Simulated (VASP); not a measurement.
# TiTe2 in VASP: settings compared

The runs below take TiTe2 through single point, with HSE06, PBE.

Program: VASP 6.6.1. These are calculated values, not measurements. Logs are shortened: lines on timing, memory, paths and dates and some standing lists are left out, and cuts for length are marked.

## Step 1: The cell of the first run

The cell holds a slab with vacuum, 3 atoms: a = 3.754 Å, b = 3.754 Å, c = 26.968 Å, α = 90.00°, β = 90.00°, γ = 120.00°.

## Step 2: Single point, HSE06

POSCAR

```
TiTe2
1.0
    3.7544240630      0.0000000000      0.0000000000
   -1.8772120310      3.2514266150      0.0000000000
    0.0000000000      0.0000000000     26.9678955750
Te Ti
2 1
Direct
    0.3333333333      0.6666666667      0.4354056423
    0.6666666667      0.3333333333      0.5645943577
    0.0000000000      0.0000000000      0.5000000000
```

INCAR.step1

```
PREC = Accurate
ENCUT = 400
EDIFF = 1E-5
ISMEAR = 0
SIGMA = 0.05
LREAL = False
LASPH = True
NELM = 120
ALGO = Normal
ISIF = 2
LWAVE = True
LDIPOL = True
IDIPOL = 3
DIPOL = 0.5 0.5 0.500
NBANDS = 19
GGA = PE
GGA_COMPAT = False
NELMDL = -8
```

INCAR.step2

```
PREC = Accurate
ENCUT = 400
EDIFF = 1E-6
ISMEAR = 0
SIGMA = 0.05
LREAL = False
LASPH = True
NELM = 120
ALGO = Normal
ISIF = 2
LWAVE = False
LCHARG = True
LDIPOL = True
IDIPOL = 3
DIPOL = 0.5 0.5 0.500
GGA = PE
LHFCALC = True
HFSCREEN = 0.2079
PRECFOCK = Normal
LELF = True
LVHAR = True
LVACPOTAV = True
NBANDS = 19
ISTART = 1
GGA_COMPAT = False
```

KPOINTS

```
regular mesh
0
Gamma
  6 6 1
```

Potentials or basis: VASP PAW PBE potentials, release 64 (Te, Ti_sv).

Started as:

```sh
cat potpaw_PBE.64/Te/POTCAR potpaw_PBE.64/Ti_sv/POTCAR > POTCAR
cp INCAR.step1 INCAR
mpirun -np 1 vasp_std > vasp.out
cp INCAR.step2 INCAR
mpirun -np 1 vasp_std > vasp.out
```

OUTCAR:

```text
PREC = Accurate
   ENCUT = 400
   EDIFF = 1E-6
   ISMEAR = 0
   LREAL = False
   LASPH = True
   NELM = 120
   ISIF = 2
   GGA = PE
   LHFCALC = True
   HFSCREEN = 0.2079
   PRECFOCK = Normal
   ISTART = 1

 ion  position               nearest neighbor table
   1  0.333  0.667  0.435-   3 2.78   3 2.78   3 2.78
   2  0.667  0.333  0.565-   3 2.78   3 2.78   3 2.78
   3  0.000  0.000  0.500-   1 2.78   2 2.78   1 2.78   2 2.78   2 2.78   1 2.78

  LATTYP: Found a hexagonal cell.
 ALAT       =     3.7544240630
 C/A-ratio  =     7.1829647164

  Lattice vectors:

 A1 = (   3.7544240630,   0.0000000000,   0.0000000000)
 A2 = (  -1.8772120310,   3.2514266150,   0.0000000000)
 A3 = (   0.0000000000,   0.0000000000,  26.9678955750)

Analysis of symmetry for initial positions (statically):
=====================================================================
 Subroutine PRICEL returns:
 Original cell was already a primitive cell.

 Routine SETGRP: Setting up the symmetry group for a
 hexagonal supercell.

 Subroutine GETGRP returns: Found 12 space group operations
 (whereof 12 operations were pure point group operations)
 out of a pool of 24 trial point group operations.

The static configuration has the point symmetry D_3d.

Analysis of symmetry for dynamics (positions and initial velocities):
=====================================================================
 Subroutine PRICEL returns:
 Original cell was already a primitive cell.

 Routine SETGRP: Setting up the symmetry group for a
 hexagonal supercell.

 Subroutine GETGRP returns: Found 12 space group operations
 (whereof 12 operations were pure point group operations)
 out of a pool of 24 trial point group operations.

The dynamic configuration has the point symmetry D_3d.

 Subroutine INISYM returns: Found 12 space group operations
 (whereof 12 operations are pure point group operations),
 and found     1 'primitive' translations

----------------------------------------------------------------------------------------

                                     Primitive cell

  volume of cell :     329.2034

  direct lattice vectors                    reciprocal lattice vectors
     3.754424063  0.000000000  0.000000000     0.266352437  0.153778651  0.000000000
    -1.877212031  3.251426615  0.000000000     0.000000000  0.307557303  0.000000000
[... 78 lines left out ...]
   TEBEG  =    0.0;   TEEND  =   0.0 temperature during run
   PSTRESS=    0.0 pullay stress
   NELECT =      24.0000    total number of electrons
   NUPDOWN=      -1.0000    fix difference up-down
   EMIN   =  10.00;   EMAX   =-10.00  energy-range for DOS
   EFERMI =   0.00;   METHOD = LEGACY
   ISMEAR =     0;   SIGMA  =   0.05  broadening in eV -4-tet -1-fermi 0-gaus
   EFERMI_NEDOS =   21; number of points for ismear=-14 and -15
   IALGO  =     38    algorithm
   IMIX   =      1    mixing-type and parameters
     AMIX     =   0.40;   BMIX     =  1.00
     AMIX_MAG =   1.60;   BMIX_MAG =  1.00
  volume/ion in A,a.u.               =     109.73       740.52
  Fermi-wavevector in a.u.,A,eV,Ry     =   0.683897  1.292377  6.363644  0.467715
  Thomas-Fermi vector in A             =   1.763393
   LORBIT       =      0    0 simple, 1 ext, 2 COOP (PROOUT), +10 PAW based schemes
   GGA     = PE    functional components
   LHFCALC =     T    Hartree Fock is set to
   PRECFOCK=normal    Normal, Fast or Accurate (Low or Medium for compatibility)
   ENCUT4O =  -1.0   cutoff for four orbital integrals eV
   NKREDX  =     1    reduce k-point grid by
   NKREDY  =     1    reduce k-point grid by
   NKREDZ  =     1    reduce k-point grid by
   AEXX    =    0.2500 exact exchange contribution
   HFSCREEN=    0.2079 screening length (either q_TF or 0.3 A-1)
   HFSCREENC=   0.2079 screening length for correlation (either q_TF or 0.3 A-1)
   ENCUTFOCK=  -1.0 apply spherical cutoff to Coloumb kernel
   IVDW    =     0    specifies the selected vdW correction
   LEPSILON=     F    determine dielectric tensor
   LRPA    =     F    only Hartree local field effects (RPA)
 non-spin polarized calculation
 Gauss-broadening in eV      SIGMA  =   0.05
  energy-cutoff  :      400.00
  volume of cell :      329.20
 maximum number of plane-waves:      6020
  NGX = 20; NGY = 20; NGZ =140

 number of electron      23.9999999 magnetization

 dipolmoment           0.000000      0.000000     -0.000000 electrons x Angstroem

 Free energy of the ion-electron system (eV)
  ---------------------------------------------------
  ext. energy  EPLUGINS =         0.00000000
  ---------------------------------------------------
  free energy    TOTEN  =       -19.84960817 eV

  energy without entropy =      -19.84746560  energy(sigma->0) =      -19.84853689

 E-fermi :  -1.9823     XC(G=0):  -2.3550

 val. band max:       -1.9975131963   @ k =   0.5000   0.0000   0.0000
 cond. band min:      -1.8099971241   @ k =   0.3333   0.0000   0.0000
 fundamental gap:      0.1875160722
 Fermi energy:        -1.9822847935

 k-point     1 :       0.0000    0.0000    0.0000
  band No.  band energies     occupation
      1     -64.8167      2.00000
      2     -39.4157      2.00000
      3     -39.4157      2.00000
      4     -39.3836      2.00000
      5     -15.5868      2.00000
      6     -14.6275      2.00000
[... 131 lines left out ...]
      6     -13.5145      2.00000
[... 11 lines left out ...]
     18       3.4051      0.00000
     19       4.5703      0.00000

------------------------ aborting loop because EDIFF is reached ----------------------------------------

  FORCE on cell =-STRESS in cart. coord.  units (eV):
  Direction    XX          YY          ZZ          XY          YZ          ZX
  --------------------------------------------------------------------------------------
  -------------------------------------------------------------------------------------
  Total       -0.4339224     -0.4339224     -1.5393790     -0.0000000      0.0000000      0.0000000
  in kB       -2.1118267     -2.1118267     -7.4918970     -0.0000000      0.0000000      0.0000000
  external PRESSURE =      -3.9051835 kB  Pullay stress =       0.0000000 kB

 VOLUME and BASIS-vectors are now :
 -----------------------------------------------------------------------------
  energy-cutoff  :      400.00
  volume of cell :      329.20
      direct lattice vectors                 reciprocal lattice vectors
     3.754424063  0.000000000  0.000000000     0.266352437  0.153778651  0.000000000
    -1.877212031  3.251426615  0.000000000     0.000000000  0.307557303  0.000000000
     0.000000000  0.000000000 26.967895575     0.000000000  0.000000000  0.037081128

 POSITION                                       TOTAL-FORCE (eV/Angst)
 -----------------------------------------------------------------------------------
      0.00000      2.16762     11.74197        -0.000000      0.000000      0.411569
      1.87721      1.08381     15.22592         0.000000      0.000000     -0.411569
      0.00000      0.00000     13.48395         0.000000      0.000000      0.000000
 -----------------------------------------------------------------------------------
    total drift:                               -0.000000      0.000000      0.000000

  FREE ENERGIE OF THE ION-ELECTRON SYSTEM (eV)
  ---------------------------------------------------
  free  energy   TOTEN  =       -19.8496081716 eV

  energy  without entropy=      -19.8474656038  energy(sigma->0) =      -19.84853689

 vacuum level on the upper side and lower side of the slab         2.837         2.837
```

It took 71 min on 1 thread of Intel Xeon 8259CL, shared host; peak memory 0.46 GiB.

Results:

- Free energy: -19.8496 eV
- Largest force: 0.412 eV/Å
- Band gap on the k mesh: zero (bands 12 and 13 overlap by 0.59 eV)

Forces on the atoms (eV/Å):
```
Te   0.000  0.000  0.412
Te   0.000  0.000 -0.412
Ti   0.000  0.000  0.000
```

Levels at points of the mesh, in eV from the Fermi level:
| k point | band 9 | band 10 | band 11 | band 12 | band 13 | band 14 | band 15 | band 16 |
| --- | --- | --- | --- | --- | --- | --- | --- | --- |
| (0.00, 0.00, 0.00) | -2.16 | -1.99 | 0.58 | 0.58 | 0.89 | 0.97 | 0.97 | 3.68 |
| (0.50, 0.00, 0.00) | -3.02 | -2.50 | -2.43 | -1.15 | -0.02 | 1.64 | 2.12 | 3.19 |

Caveat: the PAW data sets were made with another functional, which shifts forces and pressure a little; spin-orbit coupling is left out, which moves the levels of the heavy elements.

## Step 3: Single point, PBE

This run uses another cell than the first one.

INCAR

```
ALGO = Normal
DIPOL = 0.5 0.5 0.500
EDIFF = 1E-6
ENCUT = 400
GGA = PE
GGA_COMPAT = False
IDIPOL = 3
ISIF = 2
ISMEAR = 0
LASPH = True
LCHARG = False
LDIPOL = True
LREAL = False
LWAVE = False
NBANDS = 19
NELM = 120
NELMDL = -8
PREC = Accurate
SIGMA = 0.05
```

KPOINTS

```
k-points
0
Gamma
  12 12 1
```

POSCAR

```
TiTe2
1.0
    3.7544240630      0.0000000000      0.0000000000
   -1.8772120310      3.2514266150      0.0000000000
    0.0000000000      0.0000000000     12.4839477880
Te Ti
2 1
Direct
    0.3333333333      0.6666666667      0.3604628982
    0.6666666667      0.3333333333      0.6395371018
    0.0000000000      0.0000000000      0.5000000000
```

Potentials or basis: VASP PAW PBE potentials, release 64 (Te, Ti_sv).

Started as:

```sh
cat potpaw_PBE.64/Te/POTCAR potpaw_PBE.64/Ti_sv/POTCAR > POTCAR
mpirun -np 1 vasp_std > vasp.out
```

It took 66 s on 1 thread of Intel Xeon 8481C, shared host; peak memory 0.21 GiB.

It converged, with:

| Item | Value |
| --- | --- |
| Free energy | -16.1849 eV |
| Largest force | 0.012 eV/Å |
| Band gap on the k mesh | zero (bands 12 and 13 overlap by 0.55 eV) |

Forces on the atoms (eV/Å):
```
Te   0.000  0.000 -0.012
Te   0.000  0.000  0.012
Ti   0.000  0.000  0.000
```

Levels at points of the mesh, in eV from the Fermi level:
```tsv
k point	band 8	band 9	band 10	band 11	band 12	band 13	band 14	band 15	band 16	band 17
(0.00, 0.00, 0.00)	-1.44	-1.44	-1.39	0.45	0.45	0.53	1.17	1.17	3.39	3.39
(0.50, 0.00, 0.00)	-3.95	-2.26	-1.74	-1.72	-0.62	-0.10	1.21	1.54	3.00	3.04
```

Caveat: spin-orbit coupling is left out, which moves the levels of the heavy elements.

The gap in the log of VASP goes by the Fermi energy; the results here count the filled bands.